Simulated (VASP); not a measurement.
Ta, 2 atoms in the cell. The structure is cubic, space group Fd-3m (No. 227). Conventional cell: a = 6.157 Å, b = 6.157 Å, c = 6.157 Å, α = 90.00°, β = 90.00°, γ = 90.00°. Ta (site symmetry -43m) has 4 Ta at 2.67 Å within 3.5 Å.  This cell differs from its parent crystal: volume scaled by 1.025.

- Program: VASP 6.6.1
- Task: single point
- Functional: PBE
- Potentials or basis: VASP PAW PBE potentials, release 64 (Ta_pv)
- Cutoff: 520 eV
- k mesh: 9 × 9 × 9
- Occupations: fermi-dirac, width 0.03 eV
- Spin: no spin polarisation
- Dipole correction: no
- Further INCAR settings: ALGO = Normal; EDIFF = 1e-06; NBANDS = 18

Potentials or basis: VASP PAW PBE potentials, release 64 (Ta_pv).

The run is started by

```bash
$ cat potpaw_PBE.64/Ta_pv/POTCAR > POTCAR
$ mpirun -np 1 vasp_std > vasp.out
```

Hardware: 1 thread of Intel Xeon 8259CL, with other jobs on the host.

How long does it take, and how much memory?

It took 35 s on 1 thread of Intel Xeon 8259CL (shared host), peak memory 0.18 GiB. Counts: scf iterations 11, k points 35.
